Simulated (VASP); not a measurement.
# ErC3 (P4_2/nmc) in VASP: relaxation of cell and atoms with PBE

Aim: the relaxation of cell and atoms of ErC3 with PBE.

Everything below comes from runs of VASP 6.6.1. Logs are shortened: lines on timing, memory, paths and dates and some standing lists are left out, and cuts for length are marked.

### 1 The cell of the first run

It takes space group P4_2/nmc (No. 137, tetragonal). Conventional cell: a = 5.031 Å, b = 5.031 Å, c = 5.314 Å, α = 90.00°, β = 90.00°, γ = 90.00°. Er (site symmetry -4m2) has 6 C at 2.53 to 2.66 Å within 3.3 Å. C (site symmetry 2mm) has 2 Er at 2.53 Å and 4 C at 2.53 to 2.66 Å within 3.3 Å. Within 3.3 Å of C (site symmetry -4m2) lie 4 C at 2.53 Å and 2 Er at 2.66 Å.

The cell was generated, and may not be a known phase.

### 2 Relaxation of cell and atoms, PBE

Input file INCAR:

```
SYSTEM = ErC3
PREC = Accurate ; ENCUT = 600
EDIFF = 1E-7 ; ISMEAR = 0
SIGMA = 0.2 ; LREAL = .False.
LASPH = .True. ; NELM = 200
ALGO = Normal ; ISIF = 3
LWAVE = .False. ; LCHARG = .False.
GGA = PE ; IBRION = 2
NSW = 36 ; EDIFFG = -0.08
GGA_COMPAT = .False. ; NELMIN = 4
LMAXMIX = 6
```

Input file KPOINTS:

```
regular mesh
0
Gamma
  3 3 3
  0 0 0
```

Input file POSCAR:

```
ErC3
1.0
    5.0306260900      0.0000000000      0.0000000000
    0.0000000000      5.0306260900      0.0000000000
    0.0000000000      0.0000000000      5.3139226900
Er C
2 6
Direct
    0.0000000000      0.0000000000      0.0000000000
    0.5000000000      0.5000000000      0.5000000000
    0.0000000000      0.5000000000      0.4439015800
    0.5000000000      0.0000000000      0.5560984200
    0.5000000000      0.0000000000      0.0560984200
    0.0000000000      0.5000000000      0.9439015800
    0.0000000000      0.0000000000      0.5000000000
    0.5000000000      0.5000000000      0.0000000000
```

Potentials or basis: VASP PAW PBE potentials, release 64 (Er_3, C), 4f in core.

Run with:

```
cat potpaw_PBE.64/Er_3/POTCAR potpaw_PBE.64/C/POTCAR > POTCAR
mpirun -np 1 vasp_std > vasp.out
```

OUTCAR:

```text
SYSTEM = ErC3
   PREC = Accurate
   ENCUT = 600
   EDIFF = 1E-7
   ISMEAR = 0
   LREAL = .False.
   LASPH = .True.
   NELM = 200
   ISIF = 3
   GGA = PE
   IBRION = 2
   NSW = 36
   EDIFFG = -0.08
   NELMIN = 4

 ion  position               nearest neighbor table
   1  0.000  0.000  0.000-   5 2.53   6 2.53   6 2.53   5 2.53   7 2.66   7 2.66
   2  0.500  0.500  0.500-   3 2.53   4 2.53   4 2.53   3 2.53   8 2.66   8 2.66
   3  0.000  0.500  0.444-   2 2.53   2 2.53
   4  0.500  0.000  0.556-   2 2.53   2 2.53
   5  0.500  0.000  0.056-   1 2.53   1 2.53
   6  0.000  0.500  0.944-   1 2.53   1 2.53
   7  0.000  0.000  0.500-   1 2.66   1 2.66
   8  0.500  0.500  0.000-   2 2.66   2 2.66

  LATTYP: Found a simple tetragonal cell.
 ALAT       =     5.0306260900
 C/A-ratio  =     1.0563143821

  Lattice vectors:

 A1 = (   5.0306260900,   0.0000000000,   0.0000000000)
 A2 = (   0.0000000000,   5.0306260900,   0.0000000000)
 A3 = (   0.0000000000,   0.0000000000,   5.3139226900)

Analysis of symmetry for initial positions (statically):
=====================================================================
 Subroutine PRICEL returns:
 Original cell was already a primitive cell.

 Routine SETGRP: Setting up the symmetry group for a
 simple tetragonal supercell.

 Subroutine GETGRP returns: Found 16 space group operations
 (whereof  8 operations were pure point group operations)
 out of a pool of 16 trial point group operations.

The static configuration has the point symmetry D_2d.
 The point group associated with its full space group is D_4h.

Analysis of symmetry for dynamics (positions and initial velocities):
=====================================================================
 Subroutine PRICEL returns:
 Original cell was already a primitive cell.

 Routine SETGRP: Setting up the symmetry group for a
 simple tetragonal supercell.

 Subroutine GETGRP returns: Found 16 space group operations
 (whereof  8 operations were pure point group operations)
 out of a pool of 16 trial point group operations.

The dynamic configuration has the point symmetry D_2d.
 The point group associated with its full space group is D_4h.

 Subroutine INISYM returns: Found 16 space group operations
 (whereof  8 operations are pure point group operations),
 and found     1 'primitive' translations

----------------------------------------------------------------------------------------

                                     Primitive cell

  volume of cell :     134.4805

  direct lattice vectors                    reciprocal lattice vectors
     5.030626090  0.000000000  0.000000000     0.198782414  0.000000000  0.000000000
     0.000000000  5.030626090  0.000000000     0.000000000  0.198782414  0.000000000
     0.000000000  0.000000000  5.313922690     0.000000000  0.000000000  0.188184898

  length of vectors
     5.030626090  5.030626090  5.313922690     0.198782414  0.198782414  0.188184898

  position of ions in fractional coordinates (direct lattice)
     0.000000000  0.000000000  0.000000000
     0.500000000  0.500000000  0.500000000
     0.000000000  0.500000000  0.443901580
     0.500000000  0.000000000  0.556098420
     0.500000000  0.000000000  0.056098420
     0.000000000  0.500000000  0.943901580
     0.000000000  0.000000000  0.500000000
     0.500000000  0.500000000  0.000000000

  ion indices of the primitive-cell ions
   primitive index   ion index
                 1           1
                 2           2
                 3           3
                 4           4
                 5           5
                 6           6
                 7           7
                 8           8

----------------------------------------------------------------------------------------

 KPOINTS: regular mesh

Automatic generation of k-mesh.
 Grid dimensions read from file:
 generate k-points for:    3    3    3

 Generating k-lattice:

  Cartesian coordinates                     Fractional coordinates (reciprocal lattice)
     0.066260805  0.000000000  0.000000000     0.333333333  0.000000000  0.000000000
     0.000000000  0.066260805  0.000000000     0.000000000  0.333333333  0.000000000
     0.000000000  0.000000000  0.062728299     0.000000000  0.000000000  0.333333333

  Length of vectors
     0.066260805  0.066260805  0.062728299

  Shift w.r.t. Gamma in fractional coordinates (k-lattice)
     0.000000000  0.000000000  0.000000000

 Subroutine IBZKPT returns following result:
 ===========================================

 Found      6 irreducible k-points:

 Following reciprocal coordinates:
            Coordinates               Weight
  0.000000  0.000000  0.000000      1.000000
  0.333333  0.000000  0.000000      4.000000
  0.333333  0.333333  0.000000      4.000000
  0.000000  0.000000  0.333333      2.000000
  0.333333  0.000000  0.333333      8.000000
  0.333333  0.333333  0.333333      8.000000
   k-points           NKPTS =      6   k-points in BZ     NKDIM =      6   number of bands    NBANDS=     26
   number of dos      NEDOS =    301   number of ions     NIONS =      8
   total plane-waves  NPLWV =  67200
   dimension x,y,z NGX =    40 NGY =   40 NGZ =   42
   dimension x,y,z NGXF=    80 NGYF=   80 NGZF=   84
   ions per type =               2   6
   NGX,Y,Z   is equivalent  to a cutoff of  13.22, 13.22, 13.14 a.u.
   NGXF,Y,Z  is equivalent  to a cutoff of  26.44, 26.44, 26.28 a.u.
 SYSTEM =  ErC3
   PREC   = accura    normal or accurate (medium, high low for compatibility)
   ISTART =      0    job   : 0-new  1-cont  2-samecut
   ICHARG =      2    charge: 1-file 2-atom 10-const
   ISPIN  =      1    spin polarized calculation?
   LNONCOLLINEAR =      F non collinear calculations
   LSORBIT =      F    spin-orbit coupling
   LASPH  =      T    aspherical Exc in radial PAW
   ENCUT  =  600.0 eV  44.10 Ry    6.64 a.u.  10.05 10.05 10.61*2*pi/ulx,y,z
   NELM   =    200;   NELMIN=  4; NELMDL= -5     # of ELM steps
   EDIFF  = 0.1E-06   stopping-criterion for ELM
   LREAL  =      F    real-space projection
   EDIFFG = -.8E-01   stopping-criterion for IOM
   NSW    =     36    number of steps for IOM
   IBRION =      2    ionic relax: 0-MD 1-quasi-New 2-CG
   NFREE  =      1    steps in history (QN), initial steepest desc. (CG)
   ISIF   =      3    stress and relaxation
   ISYM   =      2    0-nonsym 1-usesym 2-fastsym
   POTIM  = 0.5000    time-step for ionic-motion
   TEBEG  =    0.0;   TEEND  =   0.0 temperature during run
   PSTRESS=    0.0 pullay stress
   NELECT =      42.0000    total number of electrons
   NUPDOWN=      -1.0000    fix difference up-down
   EMIN   =  10.00;   EMAX   =-10.00  energy-range for DOS
   EFERMI =   0.00;   METHOD = LEGACY
   ISMEAR =     0;   SIGMA  =   0.20  broadening in eV -4-tet -1-fermi 0-gaus
   EFERMI_NEDOS =   21; number of points for ismear=-14 and -15
   IALGO  =     38    algorithm
   IMIX   =      4    mixing-type and parameters
     AMIX     =   0.40;   BMIX     =  1.00
     AMIX_MAG =   1.60;   BMIX_MAG =  1.00
  volume/ion in A,a.u.               =      16.81       113.44
  Fermi-wavevector in a.u.,A,eV,Ry     =   1.110721  2.098958 16.785511  1.233700
  Thomas-Fermi vector in A             =   2.247275
   LORBIT       =      0    0 simple, 1 ext, 2 COOP (PROOUT), +10 PAW based schemes
   GGA     = PE    functional components
   LHFCALC =     F    Hartree Fock is set to
   AEXX    =    0.0000 exact exchange contribution
   IVDW    =     0    specifies the selected vdW correction
   LEPSILON=     F    determine dielectric tensor
   LRPA    =     F    only Hartree local field effects (RPA)
 conjugate gradient relaxation of ions
 non-spin polarized calculation
 Gauss-broadening in eV      SIGMA  =   0.20
  energy-cutoff  :      600.00
  volume of cell :      134.48
 maximum number of plane-waves:      4498
   NGX = 21   NGY = 21   NGZ = 21

--------------------------------------- Ionic step        1  -------------------------------------------

 number of electron      41.9999998 magnetization

 Free energy of the ion-electron system (eV)
  ---------------------------------------------------
  ext. energy  EPLUGINS =         0.00000000
  ---------------------------------------------------
  free energy    TOTEN  =       -42.55989501 eV

  energy without entropy =      -42.32499038  energy(sigma->0) =      -42.44244269

 E-fermi :   1.5423     XC(G=0):  -9.8637

 val. band max:        1.5285470097   @ k =   0.3333   0.0000   0.0000
 cond. band min:       1.5930266583   @ k =   0.3333   0.0000   0.3333
 fundamental gap:      0.0644796486
 Fermi energy:         1.5423142507

 k-point     1 :       0.0000    0.0000    0.0000
  band No.  band energies     occupation
      1     -22.1932      2.00000
      2     -22.1681      2.00000
      3     -22.1681      2.00000
      4     -22.1605      2.00000
      5     -22.1400      2.00000
      6     -22.1400      2.00000
[... 282 lines left out ...]
  FREE ENERGIE OF THE ION-ELECTRON SYSTEM (eV)
  ---------------------------------------------------
  free  energy   TOTEN  =       -45.6708108343 eV

  energy  without entropy=      -45.5392845469  energy(sigma->0) =      -45.60504769

[... ionic steps 4 to 11 ...]

--------------------------------------- Ionic step       12  -------------------------------------------

 number of electron      41.9999999 magnetization

------------------------ aborting loop because EDIFF is reached ----------------------------------------

  FORCE on cell =-STRESS in cart. coord.  units (eV):
  Direction    XX          YY          ZZ          XY          YZ          ZX
  --------------------------------------------------------------------------------------
  -------------------------------------------------------------------------------------
  Total       -1.2059392     -1.2059392     -1.2476311      0.0000000      0.0000000      0.0000000
  in kB      -19.4457082    -19.4457082    -20.1179894      0.0000000      0.0000000      0.0000000
  external PRESSURE =     -19.6698019 kB  Pullay stress =       0.0000000 kB
[... 69 lines left out ...]
  energy  without entropy=      -45.7883698006  energy(sigma->0) =      -45.83630797

--------------------------------------- Ionic step       14  -------------------------------------------

 number of electron      41.9999997 magnetization

 Free energy of the ion-electron system (eV)
  ---------------------------------------------------
  ext. energy  EPLUGINS =         0.00000000
  ---------------------------------------------------
  free energy    TOTEN  =       -45.89282682 eV

  energy without entropy =      -45.80316584  energy(sigma->0) =      -45.84799633

 E-fermi :   3.6814     XC(G=0): -11.3132

 val. band max:        3.4919619799   @ k =   0.3333   0.0000   0.0000
 cond. band min:       3.7123587818   @ k =   0.3333   0.3333   0.0000
 fundamental gap:      0.2203968019
 Fermi energy:         3.6814111246

 k-point     1 :       0.0000    0.0000    0.0000
  band No.  band energies     occupation
      1     -19.1438      2.00000
      2     -19.1438      2.00000
      3     -19.1436      2.00000
      4     -19.0159      2.00000
      5     -19.0159      2.00000
      6     -19.0156      2.00000
[... 198 lines left out ...]
  FREE ENERGIE OF THE ION-ELECTRON SYSTEM (eV)
  ---------------------------------------------------
  free  energy   TOTEN  =       -45.8928268207 eV

  energy  without entropy=      -45.8031658418  energy(sigma->0) =      -45.84799633

 reached required accuracy - stopping structural energy minimisation
```

Run time: 3.7 min. Hardware: 1 thread of AMD EPYC 9R45 (Zen 5), shared host; peak memory 0.23 GiB.

Results:

```yaml
Free_energy: -45.8928 eV
Relaxed_volume: 12.15 Å³/atom
Relaxed_cell: a = 4.598 Å, b = 4.598 Å, c = 4.599 Å, α = 90.00°, β = 90.00°, γ = 90.00°
Space_group_after_relaxing_to_0.1_Å: Im-3m (No. 229)
Energy_gained_by_relaxing: 416.6 meV/atom
Ionic_steps: 14
Pressure_after_relaxing: 0.7 GPa
Largest_force_after_relaxing: 0.005 eV/Å
Band_gap_on_the_k_mesh: zero (bands 21 and 22 overlap by 1.51 eV)
```

Forces on the atoms (eV/Å):
```
Er   0.000  0.000  0.000
Er   0.000  0.000  0.000
C    0.000  0.000  0.005
C    0.000  0.000 -0.005
C    0.000  0.000 -0.005
C    0.000  0.000  0.005
C    0.000  0.000  0.000
C    0.000  0.000  0.000
```

Step by step:
| step | energy change (eV) | largest force (eV/Å) | pressure (GPa) | volume (Å³) |
| --- | --- | --- | --- | --- |
| 1 | 0.0000 | 0.2770 | -20.60 | 134.48 |
| 2 | -3.1060 | 0.1840 | 1.62 | 96.64 |
| 3 | -3.1109 | 0.1909 | 0.24 | 97.70 |
| 4 | -3.1861 | 0.2021 | 0.54 | 97.16 |
| 5 | -3.1895 | 0.2126 | 0.69 | 97.01 |
| 6 | -3.2001 | 0.2138 | -0.21 | 97.74 |
| 7 | -3.2095 | 0.2169 | -2.03 | 99.30 |
| 8 | -3.2139 | 0.2160 | -2.05 | 99.30 |
| 9 | -3.2269 | 0.2136 | -2.03 | 99.31 |
| 10 | -3.2522 | 0.2037 | -1.97 | 99.32 |
| 11 | -3.2962 | 0.1487 | -1.97 | 99.33 |
| 12 | -3.3209 | 0.0544 | -1.97 | 99.36 |
| 13 | -3.3244 | 0.0034 | -1.95 | 99.35 |
| 14 | -3.3329 | 0.0050 | 0.69 | 97.24 |

Final structure:
```cif
data_structure
_symmetry_space_group_name_H-M 'P 1'
_symmetry_Int_Tables_number 1
_cell_length_a 4.5982
_cell_length_b 4.5982
_cell_length_c 4.5990
_cell_angle_alpha 90.000
_cell_angle_beta 90.000
_cell_angle_gamma 90.000
_cell_volume 97.24
loop_
_atom_site_label
_atom_site_type_symbol
_atom_site_fract_x
_atom_site_fract_y
_atom_site_fract_z
_atom_site_occupancy
Er1 Er 0.00000 0.00000 0.00000 1
Er2 Er 0.50000 0.50000 0.50000 1
C1 C 0.00000 0.50000 0.49937 1
C2 C 0.50000 0.00000 0.50063 1
C3 C 0.50000 0.00000 0.00063 1
C4 C 0.00000 0.50000 0.99937 1
C5 C 0.00000 0.00000 0.50000 1
C6 C 0.50000 0.50000 0.00000 1
```

Levels at points of the mesh, in eV from the Fermi level:
| k point | band 15 | band 16 | band 17 | band 18 | band 19 | band 20 | band 21 | band 22 | band 23 | band 24 |
| --- | --- | --- | --- | --- | --- | --- | --- | --- | --- | --- |
| (0.00, 0.00, 0.00) | -3.81 | -2.62 | -2.62 | -2.62 | 0.88 | 0.88 | 0.88 | 1.68 | 1.68 | 1.68 |

Caveat: the k points lie up to 0.46 Å⁻¹ apart in the final cell, too coarse for converged energies and pressures of a metal; the volume moved by over 15 % at a fixed basis, so the end points are rough; spin-orbit coupling is left out, which moves the levels of the heavy elements; the 4f electrons are frozen in the core, so they carry no moment and show no levels. Spin polarisation is off, so any magnetic state and its effect on volume and gap are missing.

The gap in the log of VASP goes by the Fermi energy; the results here count the filled bands.